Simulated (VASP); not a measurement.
# Al2Ru (I4/mmm) in VASP: notebook

Al2Ru is run at these levels: LDA; tasks: single point.

Everything below comes from runs of VASP 6.6.1. Logs are shortened: lines on timing, memory, paths and dates and some standing lists are left out, and cuts for length are marked.

### Step 1. The cell of the first run

Symmetry: I4/mmm, No. 139, tetragonal system. Conventional cell: a = 3.077 Å, b = 3.077 Å, c = 8.267 Å, α = 90.00°, β = 90.00°, γ = 90.00°. Within 3.4 Å of Al (site symmetry 4mm) lie 5 Ru at 2.54 to 2.82 Å and 9 Al at 2.64 to 3.08 Å. Within 3.4 Å of Ru (site symmetry 4/mmm) lie 10 Al at 2.54 to 2.82 Å and 4 Ru at 3.08 Å.

### Step 2. Single point, LDA

File INCAR:

```
PREC = Accurate
ENCUT = 520
EDIFF = 1E-7
ISMEAR = -1
SIGMA = 0.15
LREAL = F
LASPH = T
NELM = 60
ALGO = Fast
ISIF = 2
LWAVE = F
LCHARG = F
GGA = CA
NBANDS = 17
```

File KPOINTS:

```
regular mesh
0
Gamma
  18 18 18
```

File POSCAR:

```
Al2Ru
1.0
   -1.5382975371      1.5382975371      4.1336283451
    1.5382975371     -1.5382975371      4.1336283451
    1.5382975371      1.5382975371     -4.1336283451
Al Ru
2 1
Direct
    0.6594943846      0.6594943846      0.0000000000
    0.3405056154      0.3405056154      0.0000000000
    0.0000000000      0.0000000000      0.0000000000
```

Potentials or basis: VASP PAW LDA potentials, release 64 (Al, Ru_pv).

The run is started by

```bash
$ cat potpaw_LDA.64/Al/POTCAR potpaw_LDA.64/Ru_pv/POTCAR > POTCAR
$ mpirun -np 1 vasp_std > vasp.out
```

OUTCAR:

```text
PREC = Accurate
   ENCUT = 520
   EDIFF = 1E-7
   ISMEAR = -1
   LREAL = F
   LASPH = T
   NELM = 60
   ISIF = 2
   GGA = CA

 ion  position               nearest neighbor table
   1  0.659  0.659  0.000-   3 2.54   3 2.54   3 2.54   3 2.54   2 2.64   2 2.64   2 2.64   2 2.64
                             2 2.64   3 2.82
   2  0.341  0.341  0.000-   3 2.54   3 2.54   3 2.54   3 2.54   1 2.64   1 2.64   1 2.64   1 2.64
                             1 2.64   3 2.82
   3  0.000  0.000  0.000-   1 2.54   1 2.54   1 2.54   2 2.54   1 2.54   2 2.54   2 2.54   2 2.54
                             1 2.82   2 2.82

  LATTYP: Found a body centered tetragonal cell.
 ALAT       =     3.0765950742
 C/A-ratio  =     2.6871448763

  Lattice vectors:

 A1 = (  -1.5382975371,   1.5382975371,   4.1336283451)
 A2 = (   1.5382975371,  -1.5382975371,   4.1336283451)
 A3 = (   1.5382975371,   1.5382975371,  -4.1336283451)

Analysis of symmetry for initial positions (statically):
=====================================================================
 Subroutine PRICEL returns:
 Original cell was already a primitive cell.

 Routine SETGRP: Setting up the symmetry group for a
 body centered tetragonal supercell.

 Subroutine GETGRP returns: Found 16 space group operations
 (whereof 16 operations were pure point group operations)
 out of a pool of 16 trial point group operations.

The static configuration has the point symmetry D_4h.

Analysis of symmetry for dynamics (positions and initial velocities):
=====================================================================
 Subroutine PRICEL returns:
 Original cell was already a primitive cell.

 Routine SETGRP: Setting up the symmetry group for a
 body centered tetragonal supercell.

 Subroutine GETGRP returns: Found 16 space group operations
 (whereof 16 operations were pure point group operations)
 out of a pool of 16 trial point group operations.

The dynamic configuration has the point symmetry D_4h.

 Subroutine INISYM returns: Found 16 space group operations
 (whereof 16 operations are pure point group operations),
 and found     1 'primitive' translations

----------------------------------------------------------------------------------------

                                     Primitive cell

  volume of cell :      39.1266

  direct lattice vectors                    reciprocal lattice vectors
    -1.538297537  1.538297537  4.133628345     0.000000000  0.325034649  0.120959109
     1.538297537 -1.538297537  4.133628345     0.325034649  0.000000000  0.120959109
     1.538297537  1.538297537 -4.133628345     0.325034649  0.325034649  0.000000000

  length of vectors
     4.671145675  4.671145675  4.671145675     0.346812095  0.346812095  0.459668409

  position of ions in fractional coordinates (direct lattice)
     0.659494385  0.659494385  0.000000000
     0.340505615  0.340505615  0.000000000
     0.000000000  0.000000000  0.000000000

  ion indices of the primitive-cell ions
   primitive index   ion index
                 1           1
                 2           2
                 3           3

----------------------------------------------------------------------------------------

 KPOINTS: regular mesh

Automatic generation of k-mesh.
 Grid dimensions read from file:
 generate k-points for:   18   18   18

 Generating k-lattice:

  Cartesian coordinates                     Fractional coordinates (reciprocal lattice)
     0.000000000  0.018057480  0.006719950     0.055555556  0.000000000  0.000000000
     0.018057480  0.000000000  0.006719950     0.000000000  0.055555556  0.000000000
     0.018057480  0.018057480  0.000000000     0.000000000  0.000000000  0.055555556

  Length of vectors
     0.019267339  0.019267339  0.025537134

  Shift w.r.t. Gamma in fractional coordinates (k-lattice)
     0.000000000  0.000000000  0.000000000

 Subroutine IBZKPT returns following result:
 ===========================================

 Found    480 irreducible k-points:

 Following reciprocal coordinates:
            Coordinates               Weight
  0.000000  0.000000  0.000000      1.000000
  0.055556  0.000000 -0.000000      8.000000
  0.111111  0.000000 -0.000000      8.000000
  0.166667  0.000000  0.000000      8.000000
  0.222222  0.000000  0.000000      8.000000
  0.277778  0.000000  0.000000      8.000000
[... 16 lines left out ...]
 -0.277778  0.055556 -0.000000     16.000000
 -0.222222  0.055556  0.000000     16.000000
 [... further k-points ...]
   k-points           NKPTS =    480   k-points in BZ     NKDIM =    480   number of bands    NBANDS=     17
   number of dos      NEDOS =    301   number of ions     NIONS =      3
   total plane-waves  NPLWV =  46656
   dimension x,y,z NGX =    36 NGY =   36 NGZ =   36
   dimension x,y,z NGXF=    72 NGYF=   72 NGZF=   72
   ions per type =               2   1
   NGX,Y,Z   is equivalent  to a cutoff of  12.81, 12.81, 12.81 a.u.
   NGXF,Y,Z  is equivalent  to a cutoff of  25.62, 25.62, 25.62 a.u.
 SYSTEM =  unknown system
   PREC   = accura    normal or accurate (medium, high low for compatibility)
   ISTART =      0    job   : 0-new  1-cont  2-samecut
   ICHARG =      2    charge: 1-file 2-atom 10-const
   ISPIN  =      1    spin polarized calculation?
   LNONCOLLINEAR =      F non collinear calculations
   LSORBIT =      F    spin-orbit coupling
   LASPH  =      T    aspherical Exc in radial PAW
   ENCUT  =  520.0 eV  38.22 Ry    6.18 a.u.   8.69  8.69  8.69*2*pi/ulx,y,z
   NELM   =     60;   NELMIN=  2; NELMDL= -5     # of ELM steps
   EDIFF  = 0.1E-06   stopping-criterion for ELM
   LREAL  =      F    real-space projection
   EDIFFG = 0.1E-05   stopping-criterion for IOM
   NSW    =      0    number of steps for IOM
   IBRION =     -1    ionic relax: 0-MD 1-quasi-New 2-CG
   NFREE  =      0    steps in history (QN), initial steepest desc. (CG)
   ISIF   =      2    stress and relaxation
   ISYM   =      2    0-nonsym 1-usesym 2-fastsym
   POTIM  = 0.5000    time-step for ionic-motion
   TEBEG  =    0.0;   TEEND  =   0.0 temperature during run
   PSTRESS=    0.0 pullay stress
   NELECT =      20.0000    total number of electrons
   NUPDOWN=      -1.0000    fix difference up-down
   EMIN   =  10.00;   EMAX   =-10.00  energy-range for DOS
   EFERMI =   0.00;   METHOD = LEGACY
   ISMEAR =    -1;   SIGMA  =   0.15  broadening in eV -4-tet -1-fermi 0-gaus
   EFERMI_NEDOS =   21; number of points for ismear=-14 and -15
   IALGO  =     68    algorithm
   IMIX   =      4    mixing-type and parameters
     AMIX     =   0.40;   BMIX     =  1.00
     AMIX_MAG =   1.60;   BMIX_MAG =  1.00
  volume/ion in A,a.u.               =      13.04        88.01
  Fermi-wavevector in a.u.,A,eV,Ry     =   1.308963  2.473582 23.312016  1.713385
  Thomas-Fermi vector in A             =   2.439594
   LORBIT       =      0    0 simple, 1 ext, 2 COOP (PROOUT), +10 PAW based schemes
   GGA     = CA    functional components
   LHFCALC =     F    Hartree Fock is set to
   AEXX    =    0.0000 exact exchange contribution
   IVDW    =     0    specifies the selected vdW correction
   LEPSILON=     F    determine dielectric tensor
   LRPA    =     F    only Hartree local field effects (RPA)
 non-spin polarized calculation
 RMM-DIIS sequential band-by-band and
  energy-cutoff  :      520.00
  volume of cell :       39.13
 maximum number of plane-waves:      1071
   NGX = 17   NGY = 17   NGZ = 17

 number of electron      20.0000002 magnetization

 Free energy of the ion-electron system (eV)
  ---------------------------------------------------
  ext. energy  EPLUGINS =         0.00000000
  ---------------------------------------------------
  free energy    TOTEN  =       -21.10271628 eV

  energy without entropy =      -21.06375505  energy(sigma->0) =      -21.08323567

 E-fermi :  11.0205     XC(G=0): -12.3569

 val. band max:       11.0180557826   @ k =  -0.1667   0.1667   0.0000
 cond. band min:      11.0215395562   @ k =   0.3333   0.1667   0.1667
 fundamental gap:      0.0034837736
 Fermi energy:        11.0204621928

 k-point     1 :       0.0000    0.0000    0.0000
  band No.  band energies     occupation
      1     -31.3556      2.00000
      2     -31.3556      2.00000
      3     -31.2990      2.00000
      4      -0.1365      2.00000
      5       5.4182      2.00000
      6       7.0289      2.00000
[... 9 lines left out ...]
     16      17.5435      0.00000
     17      19.0740      0.00000

 k-point     2 :       0.0556    0.0000   -0.0000
  band No.  band energies     occupation
      1     -31.3605      2.00000
      2     -31.3552      2.00000
      3     -31.2985      2.00000
      4      -0.0764      2.00000
      5       5.4478      2.00000
      6       7.0516      2.00000
[... 9 lines left out ...]
     16      17.8069      0.00000
     17      19.6009      0.00000

 k-point     3 :       0.1111    0.0000   -0.0000
  band No.  band energies     occupation
      1     -31.3746      2.00000
      2     -31.3540      2.00000
      3     -31.2972      2.00000
      4       0.1027      2.00000
      5       5.5314      2.00000
      6       7.1131      2.00000
[... 9 lines left out ...]
     16      18.3236      0.00000
     17      20.6850      0.00000

 k-point     4 :       0.1667    0.0000    0.0000
  band No.  band energies     occupation
      1     -31.3961      2.00000
      2     -31.3521      2.00000
      3     -31.2951      2.00000
      4       0.3970      2.00000
      5       5.6514      2.00000
      6       7.1810      2.00000
[... 9 lines left out ...]
     16      19.0183      0.00000
     17      21.8767      0.00000

 k-point     5 :       0.2222    0.0000    0.0000
  band No.  band energies     occupation
      1     -31.4224      2.00000
      2     -31.3498      2.00000
      3     -31.2926      2.00000
      4       0.8000      2.00000
      5       5.7702      2.00000
      6       7.1015      2.00000
[... 9 lines left out ...]
     16      19.8504      0.00000
     17      22.1186      0.00000

 k-point     6 :       0.2778    0.0000    0.0000
  band No.  band energies     occupation
      1     -31.4502      2.00000
      2     -31.3473      2.00000
      3     -31.2899      2.00000
      4       1.3027      2.00000
      5       5.8126      2.00000
      6       6.8549      2.00000
[... 9 lines left out ...]
     16      20.7684      0.00000
     17      21.7137      0.00000

 k-point     7 :       0.3333    0.0000   -0.0000
  band No.  band energies     occupation
      1     -31.4763      2.00000
      2     -31.3450      2.00000
      3     -31.2873      2.00000
      4       1.8923      2.00000
      5       5.6743      2.00000
      6       6.6599      2.00000
[... 9 lines left out ...]
     16      21.5234      0.00000
     17      21.6392      0.00000

 k-point     8 :       0.3889    0.0000   -0.0000
  band No.  band energies     occupation
      1     -31.4975      2.00000
      2     -31.3432      2.00000
      3     -31.2853      2.00000
      4       2.5494      2.00000
      5       5.3187      2.00000
      6       6.4849      2.00000
[... 9 lines left out ...]
     16      20.8458      0.00000
     17      21.6351      0.00000
[... 203 lines left out ...]
      1     -31.5154      2.00000
      2     -31.3462      2.00000
      3     -31.2830      2.00000
      4       3.7655      2.00000
      5       4.3625      2.00000
      6       6.3328      2.00000
[... 9 lines left out ...]
     16      20.9329      0.00000
     17      21.3218      0.00000

 k-point    20 :      -0.4444    0.0556    0.0000
  band No.  band energies     occupation
      1     -31.5107      2.00000
      2     -31.3467      2.00000
      3     -31.2834      2.00000
      4       3.2155      2.00000
      5       4.8358      2.00000
      6       6.4737      2.00000
[... 9 lines left out ...]
     16      20.8215      0.00000
     17      21.6880      0.00000

 k-point    21 :      -0.3889    0.0556    0.0000
  band No.  band energies     occupation
      1     -31.4969      2.00000
      2     -31.3479      2.00000
      3     -31.2847      2.00000
      4       2.5238      2.00000
      5       5.3689      2.00000
      6       6.6589      2.00000
[... 9 lines left out ...]
     16      20.9063      0.00000
     17      21.3513      0.00000

 k-point    22 :      -0.3333    0.0556    0.0000
  band No.  band energies     occupation
      1     -31.4757      2.00000
      2     -31.3498      2.00000
      3     -31.2867      2.00000
      4       1.8718      2.00000
      5       5.7791      2.00000
      6       6.7605      2.00000
[... 9 lines left out ...]
     16      20.6838      0.00000
     17      21.2181      0.00000

 k-point    23 :      -0.2778    0.0556   -0.0000
  band No.  band energies     occupation
      1     -31.4497      2.00000
      2     -31.3521      2.00000
      3     -31.2893      2.00000
      4       1.2920      2.00000
      5       5.9841      2.00000
      6       6.8593      2.00000
[... 9 lines left out ...]
     16      20.1115      0.00000
     17      21.6525      0.00000

 k-point    24 :      -0.2222    0.0556    0.0000
  band No.  band energies     occupation
      1     -31.4219      2.00000
      2     -31.3546      2.00000
      3     -31.2920      2.00000
      4       0.8017      2.00000
      5       5.9362      2.00000
      6       7.1288      2.00000
[... 9 lines left out ...]
     16      19.5302      0.00000
     17      22.2776      0.00000

 [... further k-points ...]

------------------------ aborting loop because EDIFF is reached ----------------------------------------

  FORCE on cell =-STRESS in cart. coord.  units (eV):
  Direction    XX          YY          ZZ          XY          YZ          ZX
  --------------------------------------------------------------------------------------
  -------------------------------------------------------------------------------------
  Total        1.3452232      1.3452232      1.3493761      0.0000000     -0.0000000      0.0000000
  in kB       55.0849334     55.0849334     55.2549896      0.0000000     -0.0000000      0.0000000
  external PRESSURE =      55.1416188 kB  Pullay stress =       0.0000000 kB

 VOLUME and BASIS-vectors are now :
 -----------------------------------------------------------------------------
  energy-cutoff  :      520.00
  volume of cell :       39.13
      direct lattice vectors                 reciprocal lattice vectors
    -1.538297537  1.538297537  4.133628345     0.000000000  0.325034649  0.120959109
     1.538297537 -1.538297537  4.133628345     0.325034649  0.000000000  0.120959109
     1.538297537  1.538297537 -4.133628345     0.325034649  0.325034649  0.000000000

 POSITION                                       TOTAL-FORCE (eV/Angst)
 -----------------------------------------------------------------------------------
      0.00000      0.00000      5.45221         0.000000      0.000000      0.017713
      0.00000      0.00000      2.81505         0.000000      0.000000     -0.017713
      0.00000      0.00000      0.00000        -0.000000     -0.000000      0.000000
 -----------------------------------------------------------------------------------
    total drift:                                0.000000     -0.000000      0.000000

  FREE ENERGIE OF THE ION-ELECTRON SYSTEM (eV)
  ---------------------------------------------------
  free  energy   TOTEN  =       -21.1027162777 eV

  energy  without entropy=      -21.0637550527  energy(sigma->0) =      -21.08323567
```

Run time: 6.5 min. Hardware: 1 thread of AMD EPYC 9R45 (Zen 5), shared host; peak memory 0.38 GiB.

Results:

* Free energy: -21.1027 eV
* Pressure: 5.5 GPa
* Largest force: 0.018 eV/Å
* Band gap on the k mesh: zero (bands 10 and 11 overlap by 0.19 eV)

Forces on the atoms (eV/Å):
```
Al   0.000  0.000  0.018
Al   0.000  0.000 -0.018
Ru   0.000  0.000  0.000
```

Levels at points of the mesh, in eV from the Fermi level:
```csv
k point,band 6,band 7,band 8,band 9,band 10,band 11,band 12,band 13,band 14,band 15
"(0.00, 0.00, 0.00)",-3.99,-2.03,-2.03,-1.82,-0.91,2.72,4.70,6.33,6.33,6.52
"(0.50, 0.00, 0.00)",-4.74,-3.03,-2.71,-2.62,-1.43,0.73,3.40,5.33,7.15,8.72
"(0.50, 0.50, 0.00)",-3.53,-3.52,-3.19,-1.21,-0.24,0.40,2.07,2.23,4.98,5.82
"(0.50, 0.50, 0.50)",-4.17,-2.71,-1.55,-1.55,-0.88,3.26,3.26,6.49,6.87,8.91
```

Caveat: the cell stands under pressure.

### Step 3. Single point, LDA (13.11 Å³/atom)

This run uses another cell than the first one, of 13.11 Å³/atom.

File INCAR:

```
SYSTEM = Al2Ru
PREC = Accurate ; ENCUT = 520
EDIFF = 1E-6 ; ISMEAR = -1
SIGMA = 0.15 ; LREAL = .FALSE.
LASPH = .TRUE. ; NELM = 60
ALGO = Fast ; ISIF = 2
LWAVE = .FALSE. ; LCHARG = .FALSE.
NBANDS = 17
```

File KPOINTS:

```
Automatic mesh
0
G
  18 18 18
  0 0 0
```

File POSCAR:

```
Al2Ru
1.0
   -1.5409426047      1.5409426047      4.1410071977
    1.5409426047     -1.5409426047      4.1410071977
    1.5409426047      1.5409426047     -4.1410071977
Al Ru
2 1
Direct
    0.6593859272      0.6593859272      0.0000000000
    0.3406140728      0.3406140728      0.0000000000
    0.0000000000      0.0000000000      0.0000000000
```

Potentials or basis: VASP PAW LDA potentials, release 64 (Al, Ru_pv).

The run is started by

```bash
$ cat potpaw_LDA.64/Al/POTCAR potpaw_LDA.64/Ru_pv/POTCAR > POTCAR
$ mpirun -np 1 vasp_std > vasp.out
```

Run time: 5.9 min. Hardware: 1 thread of AMD EPYC 9R45 (Zen 5), shared host; peak memory 0.38 GiB.

It converged, with:

| Property | Result |
| --- | --- |
| Free energy | -21.1091 eV |
| Pressure | 4.4 GPa |
| Largest force | 0.017 eV/Å |
| Band gap on the k mesh | zero (bands 10 and 11 overlap by 0.19 eV) |

Forces in eV/Å, atoms in the order of the input:
```
Al   0.000  0.000  0.017
Al   0.000  0.000 -0.017
Ru   0.000  0.000  0.000
```

Levels at points of the mesh, in eV from the Fermi level:
```csv
k point,band 7,band 8,band 9,band 10,band 11,band 12,band 13,band 14
"(0.00, 0.00, 0.00)",-2.02,-2.02,-1.82,-0.91,2.70,4.72,6.31,6.31
"(0.50, 0.00, 0.00)",-3.00,-2.70,-2.60,-1.42,0.72,3.37,5.33,7.13
"(0.50, 0.50, 0.00)",-3.50,-3.17,-1.21,-0.24,0.40,2.05,2.22,4.97
"(0.50, 0.50, 0.50)",-2.69,-1.54,-1.54,-0.88,3.25,3.25,6.49,6.84
```

Caveat: the cell stands under pressure.

The gap in the log of VASP goes by the Fermi energy; the results here count the filled bands.